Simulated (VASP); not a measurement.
# K2S (Fm-3m) in VASP: a series of runs

The runs below take K2S through single point, with PBE, PBEsol.

Everything below comes from runs of VASP 6.6.1. Logs are shortened: lines on timing, memory, paths and dates and some standing lists are left out, and cuts for length are marked.

## 1. The cell of the first run

Symmetry: Fm-3m, No. 225, cubic system. The conventional cell has a = 7.364 Å, b = 7.364 Å, c = 7.364 Å, α = 90.00°, β = 90.00°, γ = 90.00°. Within 4.2 Å of K (site symmetry -43m) lie 4 S at 3.19 Å and 6 K at 3.68 Å. Within 4.2 Å of S (site symmetry m-3m) lie 8 K at 3.19 Å.

## 2. Single point, PBE (volume scaled by 0.98)

INCAR

```
PREC = Accurate
ENCUT = 500
EDIFF = 1E-6
ISMEAR = -1
SIGMA = 0.05
LREAL = F
LASPH = T
NELM = 120
ALGO = Normal
ISIF = 2
LWAVE = F
LCHARG = F
GGA = PE
NBANDS = 19
GGA_COMPAT = F
```

KPOINTS

```
Automatic mesh
0
Gamma
  6 6 6
```

POSCAR

```
K2S
1.0
    0.0000000000      3.6820599233      3.6820599233
    3.6820599233      0.0000000000      3.6820599233
    3.6820599233      3.6820599233      0.0000000000
K S
2 1
Direct
    0.2500000000      0.2500000000      0.2500000000
    0.7500000000      0.7500000000      0.7500000000
    0.0000000000      0.0000000000      0.0000000000
```

Potentials or basis: VASP PAW PBE potentials, release 64 (K_sv, S).

Command:

```
$ cat potpaw_PBE.64/K_sv/POTCAR potpaw_PBE.64/S/POTCAR > POTCAR
$ mpirun -np 1 vasp_std > vasp.out
```

OUTCAR:

```text
PREC = Accurate
   ENCUT = 500
   EDIFF = 1E-6
   ISMEAR = -1
   LREAL = F
   LASPH = T
   NELM = 120
   ISIF = 2
   GGA = PE

 ion  position               nearest neighbor table
   1  0.250  0.250  0.250-   3 3.19   3 3.19   3 3.19   3 3.19   2 3.68   2 3.68   2 3.68   2 3.68
                             2 3.68   2 3.68
   2  0.750  0.750  0.750-   3 3.19   3 3.19   3 3.19   3 3.19   1 3.68   1 3.68   1 3.68   1 3.68
                             1 3.68   1 3.68
   3  0.000  0.000  0.000-   2 3.19   2 3.19   2 3.19   1 3.19   1 3.19   1 3.19   2 3.19   1 3.19

  LATTYP: Found a face centered cubic cell.
 ALAT       =     7.3641198466

  Lattice vectors:

 A1 = (   0.0000000000,   3.6820599233,   3.6820599233)
 A2 = (   3.6820599233,   0.0000000000,   3.6820599233)
 A3 = (   3.6820599233,   3.6820599233,   0.0000000000)

Analysis of symmetry for initial positions (statically):
=====================================================================
 Subroutine PRICEL returns:
 Original cell was already a primitive cell.

 Routine SETGRP: Setting up the symmetry group for a
 face centered cubic supercell.

 Subroutine GETGRP returns: Found 48 space group operations
 (whereof 48 operations were pure point group operations)
 out of a pool of 48 trial point group operations.

The static configuration has the point symmetry O_h .

Analysis of symmetry for dynamics (positions and initial velocities):
=====================================================================
 Subroutine PRICEL returns:
 Original cell was already a primitive cell.

 Routine SETGRP: Setting up the symmetry group for a
 face centered cubic supercell.

 Subroutine GETGRP returns: Found 48 space group operations
 (whereof 48 operations were pure point group operations)
 out of a pool of 48 trial point group operations.

The dynamic configuration has the point symmetry O_h .

 Subroutine INISYM returns: Found 48 space group operations
 (whereof 48 operations are pure point group operations),
 and found     1 'primitive' translations

----------------------------------------------------------------------------------------

                                     Primitive cell

  volume of cell :      99.8395

  direct lattice vectors                    reciprocal lattice vectors
     0.000000000  3.682059923  3.682059923    -0.135793553  0.135793553  0.135793553
     3.682059923  0.000000000  3.682059923     0.135793553 -0.135793553  0.135793553
     3.682059923  3.682059923  0.000000000     0.135793553  0.135793553 -0.135793553

  length of vectors
     5.207219081  5.207219081  5.207219081     0.235201333  0.235201333  0.235201333

  position of ions in fractional coordinates (direct lattice)
     0.250000000  0.250000000  0.250000000
     0.750000000  0.750000000  0.750000000
     0.000000000  0.000000000  0.000000000

  ion indices of the primitive-cell ions
   primitive index   ion index
                 1           1
                 2           2
                 3           3

----------------------------------------------------------------------------------------

 KPOINTS: Automatic mesh

Automatic generation of k-mesh.
 Grid dimensions read from file:
 generate k-points for:    6    6    6

 Generating k-lattice:

  Cartesian coordinates                     Fractional coordinates (reciprocal lattice)
    -0.022632259  0.022632259  0.022632259     0.166666667  0.000000000  0.000000000
     0.022632259 -0.022632259  0.022632259     0.000000000  0.166666667  0.000000000
     0.022632259  0.022632259 -0.022632259     0.000000000  0.000000000  0.166666667

  Length of vectors
     0.039200222  0.039200222  0.039200222

  Shift w.r.t. Gamma in fractional coordinates (k-lattice)
     0.000000000  0.000000000  0.000000000

 Subroutine IBZKPT returns following result:
 ===========================================

 Found     16 irreducible k-points:

 Following reciprocal coordinates:
            Coordinates               Weight
  0.000000  0.000000  0.000000      1.000000
  0.166667  0.000000  0.000000      8.000000
  0.333333  0.000000  0.000000      8.000000
  0.500000  0.000000  0.000000      4.000000
  0.166667  0.166667  0.000000      6.000000
  0.333333  0.166667  0.000000     24.000000
[... 8 lines left out ...]
 -0.333333  0.333333  0.166667     24.000000
 -0.333333  0.500000  0.166667     12.000000
   k-points           NKPTS =     16   k-points in BZ     NKDIM =     16   number of bands    NBANDS=     19
   number of dos      NEDOS =    301   number of ions     NIONS =      3
   total plane-waves  NPLWV =  64000
   dimension x,y,z NGX =    40 NGY =   40 NGZ =   40
   dimension x,y,z NGXF=    80 NGYF=   80 NGZF=   80
   ions per type =               2   1
   NGX,Y,Z   is equivalent  to a cutoff of  12.77, 12.77, 12.77 a.u.
   NGXF,Y,Z  is equivalent  to a cutoff of  25.54, 25.54, 25.54 a.u.
 SYSTEM =  unknown system
   PREC   = accura    normal or accurate (medium, high low for compatibility)
   ISTART =      0    job   : 0-new  1-cont  2-samecut
   ICHARG =      2    charge: 1-file 2-atom 10-const
   ISPIN  =      1    spin polarized calculation?
   LNONCOLLINEAR =      F non collinear calculations
   LSORBIT =      F    spin-orbit coupling
   LASPH  =      T    aspherical Exc in radial PAW
   ENCUT  =  500.0 eV  36.75 Ry    6.06 a.u.   9.49  9.49  9.49*2*pi/ulx,y,z
   NELM   =    120;   NELMIN=  2; NELMDL= -5     # of ELM steps
   EDIFF  = 0.1E-05   stopping-criterion for ELM
   LREAL  =      F    real-space projection
   EDIFFG = 0.1E-04   stopping-criterion for IOM
   NSW    =      0    number of steps for IOM
   IBRION =     -1    ionic relax: 0-MD 1-quasi-New 2-CG
   NFREE  =      0    steps in history (QN), initial steepest desc. (CG)
   ISIF   =      2    stress and relaxation
   ISYM   =      2    0-nonsym 1-usesym 2-fastsym
   POTIM  = 0.5000    time-step for ionic-motion
   TEBEG  =    0.0;   TEEND  =   0.0 temperature during run
   PSTRESS=    0.0 pullay stress
   NELECT =      24.0000    total number of electrons
   NUPDOWN=      -1.0000    fix difference up-down
   EMIN   =  10.00;   EMAX   =-10.00  energy-range for DOS
   EFERMI =   0.00;   METHOD = LEGACY
   ISMEAR =    -1;   SIGMA  =   0.05  broadening in eV -4-tet -1-fermi 0-gaus
   EFERMI_NEDOS =   21; number of points for ismear=-14 and -15
   IALGO  =     38    algorithm
   IMIX   =      4    mixing-type and parameters
     AMIX     =   0.40;   BMIX     =  1.00
     AMIX_MAG =   1.60;   BMIX_MAG =  1.00
  volume/ion in A,a.u.               =      33.28       224.58
  Fermi-wavevector in a.u.,A,eV,Ry     =   1.017914  1.923578 14.097660  1.036149
  Thomas-Fermi vector in A             =   2.151342
   LORBIT       =      0    0 simple, 1 ext, 2 COOP (PROOUT), +10 PAW based schemes
   GGA     = PE    functional components
   LHFCALC =     F    Hartree Fock is set to
   AEXX    =    0.0000 exact exchange contribution
   IVDW    =     0    specifies the selected vdW correction
   LEPSILON=     F    determine dielectric tensor
   LRPA    =     F    only Hartree local field effects (RPA)
 non-spin polarized calculation
  energy-cutoff  :      500.00
  volume of cell :       99.84
 maximum number of plane-waves:      2637
 NGX is ok and might be reduce to    40
   NGX = 19   NGY = 19   NGZ = 19

 number of electron      23.9999996 magnetization

 Free energy of the ion-electron system (eV)
  ---------------------------------------------------
  ext. energy  EPLUGINS =         0.00000000
  ---------------------------------------------------
  free energy    TOTEN  =        -9.40936755 eV

  energy without entropy =       -9.40936755  energy(sigma->0) =       -9.40936755

 E-fermi :   0.9621     XC(G=0):  -7.3982

 val. band max:       -0.2908140784   @ k =   0.5000   0.5000   0.0000
 cond. band min:       2.1312123564   @ k =   0.0000   0.0000   0.0000
 fundamental gap:      2.4220264347
 Fermi energy:         0.9620565439

 k-point     1 :       0.0000    0.0000    0.0000
  band No.  band energies     occupation
      1     -29.4802      2.00000
      2     -29.3924      2.00000
      3     -13.0795      2.00000
      4     -13.0795      2.00000
      5     -13.0795      2.00000
      6     -12.8310      2.00000
[... 11 lines left out ...]
     18       7.2387      0.00000
     19       8.1955      0.00000

 k-point     2 :       0.1667    0.0000    0.0000
  band No.  band energies     occupation
      1     -29.4741      2.00000
      2     -29.3980      2.00000
      3     -13.0736      2.00000
      4     -13.0651      2.00000
      5     -13.0651      2.00000
      6     -12.8766      2.00000
[... 11 lines left out ...]
     18       7.3796      0.00000
     19       7.7129      0.00000

 k-point     3 :       0.3333    0.0000    0.0000
  band No.  band energies     occupation
      1     -29.4574      2.00000
      2     -29.4136      2.00000
      3     -13.0679      2.00000
      4     -13.0241      2.00000
      5     -13.0241      2.00000
      6     -12.9561      2.00000
[... 11 lines left out ...]
     18       7.4136      0.00000
     19       7.4137      0.00000

 k-point     4 :       0.5000    0.0000    0.0000
  band No.  band energies     occupation
      1     -29.4353      2.00000
      2     -29.4352      2.00000
      3     -13.0738      2.00000
      4     -12.9847      2.00000
      5     -12.9692      2.00000
      6     -12.9692      2.00000
[... 11 lines left out ...]
     18       7.3442      0.00000
     19       7.5046      0.00000

 k-point     5 :       0.1667    0.1667    0.0000
  band No.  band energies     occupation
      1     -29.4725      2.00000
      2     -29.3993      2.00000
      3     -13.0960      2.00000
      4     -13.0960      2.00000
      5     -13.0016      2.00000
      6     -12.9567      2.00000
[... 11 lines left out ...]
     18       7.1796      0.00000
     19       7.1796      0.00000

 k-point     6 :       0.3333    0.1667    0.0000
  band No.  band energies     occupation
      1     -29.4608      2.00000
      2     -29.4101      2.00000
      3     -13.1124      2.00000
      4     -13.0927      2.00000
      5     -13.0558      2.00000
      6     -12.9289      2.00000
[... 11 lines left out ...]
     18       7.1799      0.00000
     19       7.8901      0.00000

 k-point     7 :       0.5000    0.1667    0.0000
  band No.  band energies     occupation
      1     -29.4424      2.00000
      2     -29.4278      2.00000
      3     -13.1589      2.00000
      4     -13.0696      2.00000
      5     -13.0534      2.00000
      6     -12.8974      2.00000
[... 11 lines left out ...]
     18       7.0549      0.00000
     19       7.8705      0.00000

 k-point     8 :      -0.3333    0.1667    0.0000
  band No.  band energies     occupation
      1     -29.4479      2.00000
      2     -29.4225      2.00000
      3     -13.1598      2.00000
      4     -13.0391      2.00000
      5     -12.9866      2.00000
      6     -12.9612      2.00000
[... 11 lines left out ...]
     18       7.0199      0.00000
     19       7.5795      0.00000

 k-point     9 :      -0.1667    0.1667    0.0000
  band No.  band energies     occupation
      1     -29.4649      2.00000
      2     -29.4064      2.00000
      3     -13.1212      2.00000
      4     -13.0232      2.00000
      5     -13.0091      2.00000
      6     -12.9624      2.00000
[... 11 lines left out ...]
     18       7.3210      0.00000
     19       7.4575      0.00000

 k-point    10 :       0.3333    0.3333    0.0000
  band No.  band energies     occupation
      1     -29.4570      2.00000
      2     -29.4132      2.00000
      3     -13.1887      2.00000
      4     -13.1286      2.00000
      5     -13.1286      2.00000
      6     -12.8414      2.00000
[... 11 lines left out ...]
     18       7.2247      0.00000
     19       7.7460      0.00000

 k-point    11 :       0.5000    0.3333    0.0000
  band No.  band energies     occupation
      1     -29.4475      2.00000
      2     -29.4222      2.00000
      3     -13.2577      2.00000
      4     -13.1272      2.00000
      5     -13.1200      2.00000
      6     -12.8202      2.00000
[... 11 lines left out ...]
     18       7.3074      0.00000
     19       7.7443      0.00000

 k-point    12 :      -0.3333    0.3333    0.0000
  band No.  band energies     occupation
      1     -29.4349      2.00000
      2     -29.4349      2.00000
      3     -13.2450      2.00000
      4     -13.0986      2.00000
      5     -13.0678      2.00000
      6     -12.8802      2.00000
[... 11 lines left out ...]
     18       7.1536      0.00000
     19       7.8319      0.00000

 k-point    13 :       0.5000    0.5000    0.0000
  band No.  band energies     occupation
      1     -29.4493      2.00000
      2     -29.4202      2.00000
      3     -13.2970      2.00000
      4     -13.1447      2.00000
      5     -13.1447      2.00000
      6     -12.7920      2.00000
[... 11 lines left out ...]
     18       7.3621      0.00000
     19       7.5696      0.00000

 k-point    14 :       0.5000    0.3333    0.1667
  band No.  band energies     occupation
      1     -29.4497      2.00000
      2     -29.4205      2.00000
      3     -13.1959      2.00000
      4     -13.1257      2.00000
      5     -13.0453      2.00000
      6     -12.8984      2.00000
[... 11 lines left out ...]
     18       7.3725      0.00000
     19       7.7362      0.00000

 k-point    15 :      -0.3333    0.3333    0.1667
  band No.  band energies     occupation
      1     -29.4349      2.00000
      2     -29.4349      2.00000
      3     -13.2361      2.00000
      4     -13.1455      2.00000
      5     -12.9755      2.00000
      6     -12.9728      2.00000
[... 11 lines left out ...]
     18       7.0616      0.00000
     19       7.7857      0.00000

 k-point    16 :      -0.3333    0.5000    0.1667
  band No.  band energies     occupation
      1     -29.4420      2.00000
      2     -29.4275      2.00000
      3     -13.2782      2.00000
      4     -13.1648      2.00000
      5     -13.0593      2.00000
      6     -12.8832      2.00000
[... 11 lines left out ...]
     18       7.2944      0.00000
     19       7.6299      0.00000

------------------------ aborting loop because EDIFF is reached ----------------------------------------

  FORCE on cell =-STRESS in cart. coord.  units (eV):
  Direction    XX          YY          ZZ          XY          YZ          ZX
  --------------------------------------------------------------------------------------
  -------------------------------------------------------------------------------------
  Total        0.5177053      0.5177053      0.5177053     -0.0000000      0.0000000     -0.0000000
  in kB        8.3078876      8.3078876      8.3078876     -0.0000000      0.0000000     -0.0000000
  external PRESSURE =       8.3078876 kB  Pullay stress =       0.0000000 kB

 VOLUME and BASIS-vectors are now :
 -----------------------------------------------------------------------------
  energy-cutoff  :      500.00
  volume of cell :       99.84
      direct lattice vectors                 reciprocal lattice vectors
     0.000000000  3.682059923  3.682059923    -0.135793553  0.135793553  0.135793553
     3.682059923  0.000000000  3.682059923     0.135793553 -0.135793553  0.135793553
     3.682059923  3.682059923  0.000000000     0.135793553  0.135793553 -0.135793553

 POSITION                                       TOTAL-FORCE (eV/Angst)
 -----------------------------------------------------------------------------------
      1.84103      1.84103      1.84103        -0.000000     -0.000000     -0.000000
      5.52309      5.52309      5.52309         0.000000      0.000000      0.000000
      0.00000      0.00000      0.00000        -0.000000      0.000000     -0.000000
 -----------------------------------------------------------------------------------
    total drift:                               -0.000000     -0.000000      0.000000

  FREE ENERGIE OF THE ION-ELECTRON SYSTEM (eV)
  ---------------------------------------------------
  free  energy   TOTEN  =        -9.4093675545 eV

  energy  without entropy=       -9.4093675544  energy(sigma->0) =       -9.40936755
```

It took 17 s on 1 thread of Intel Xeon 6975P-C (Granite Rapids), shared host; peak memory 0.23 GiB.

Results:

- Free energy: -9.4094 eV
- Pressure: 0.8 GPa
- Band gap on the k mesh: 2.42 eV, indirect (least direct gap 2.63 eV)

[end of part 1 of 3]
